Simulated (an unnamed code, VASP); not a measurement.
SiNi: VASP beside the unnamed code

```
Si Ni
1.0
     5.01297   -0.00894   -0.19628
    -0.00585    3.59947   -0.02620
    -0.21401   -0.04362    5.83748
Si Ni
4 4
Direct
  0.31894 0.76270 0.08467
  0.18655 0.24659 0.58397
  0.81214 0.74787 0.41444
  0.67860 0.24148 0.91486
  0.01232 0.24316 0.18374
  0.49010 0.75911 0.69292
  0.50500 0.24192 0.31082
  0.99636 0.75716 0.81457
```

Change from the starting cell: all atoms moved at random (sigma 0.03 Å a component), cell strained at random (sigma 0.03).

Alike in both runs: task single point; functional PBE; k mesh 8 × 12 × 8; occupations gaussian, width 0.15 eV; no spin polarisation.

|  | VASP | unnamed code |
| --- | --- | --- |
| version | VASP 6.6.1 | unnamed code |
| potentials or method | VASP PAW PBE potentials, release 64 (Si, Ni) | scalar-relativistic, plane waves, PAW |
| plane-wave cutoff (eV) | 520 | 420 |
| valence electrons in the cell | 56 | 88 |

VASP gave:

* gap on the k mesh at the Fermi level (eV): none
* pressure (GPa): -8.4
* traceless stress, the component that is largest in VASP (GPa): 8.76
* rms of the force components (eV/Å): 0.394

Problem. What did the unnamed code give for the same quantities?

Solution. gap on the k mesh at the Fermi level (eV): none; pressure (GPa): -8.5; traceless stress, the component that is largest in VASP (GPa): 8.80; rms of the force components (eV/Å): 0.391.

Atom by atom the forces differ by 0.007 eV/Å (rms over components). A gap of «none» marks a metal or a gap that the smearing closes. VASP's potentials hold 56 valence electrons a cell and the unnamed code's 88, so a difference there can come from the potentials and not from the codes.

Run times:

|  | VASP | unnamed code |
| --- | --- | --- |
| wall time | not given | 214 s |
| run on | 1 core | 2 threads |
| processor | virtual AMD Turin | AMD EPYC (Zen 3) |
| launch command | `mpirun -np 1 vasp_std > vasp.out` | `dft run input.yaml --threads 2 --pin off --max-ram 5120MiB --backend cpu --events-out ev --progress --plain --runs-dir out` |

Each time is that of a single run on a host shared with other jobs, which can slow it. A run may also have computed things that aren't shown. The unnamed code was a development build.
